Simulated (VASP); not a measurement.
Here is a VASP 6.6.1 calculation.

POSCAR

```
Si
1.0
    0.0000000000      2.7084748287      2.7084748287
    2.7084748287      0.0000000000      2.7084748287
    2.7084748287      2.7084748287      0.0000000000
Si
2
Direct
    0.2500000000      0.2500000000      0.2500000000
    0.0000000000      0.0000000000      0.0000000000
```

File INCAR.step1:

```
  ALGO = Normal
  EDIFF = 1E-5
  ENCUT = 550
  GGA = PE
  GGA_COMPAT = F
  ISMEAR = 0
  LASPH = T
  LCHARG = F
  LREAL = F
  LWAVE = T
  NBANDS = 11
  NELM = 120
  PREC = Accurate
  SIGMA = 0.01
```

INCAR.step2

```
  ALGO = Normal
  EDIFF = 1E-6
  ENCUT = 550
  GGA_COMPAT = F
  ISIF = 2
  ISMEAR = 0
  ISTART = 1
  LASPH = T
  LCHARG = F
  LMIXTAU = T
  LREAL = F
  LWAVE = F
  METAGGA = R2SCAN
  NBANDS = 11
  NELM = 120
  PREC = Accurate
  SIGMA = 0.01
```

File KPOINTS:

```
k-points
0
Gamma
  8 8 8
```

Potentials or basis: VASP PAW PBE potentials, release 64 (Si).

Launch:

```bash
$ cat potpaw_PBE.64/Si/POTCAR > POTCAR
$ cp INCAR.step1 INCAR
$ mpirun -np 1 vasp_std > vasp.out
$ cp INCAR.step2 INCAR
$ mpirun -np 1 vasp_std > vasp.out
```

Estimate the band gap on the k mesh.

0.80 eV (least direct gap 2.76 eV).

Predict the pressure.

1.3 GPa.

Caveat: the PAW data sets were made with another functional, which shifts forces and pressure a little. A k mesh can miss the band edges.

Timing: the r2SCAN single point behind this (2 atoms in its input) needed 44 s on one MPI rank of Intel Xeon 8481C. The host was shared with other jobs.
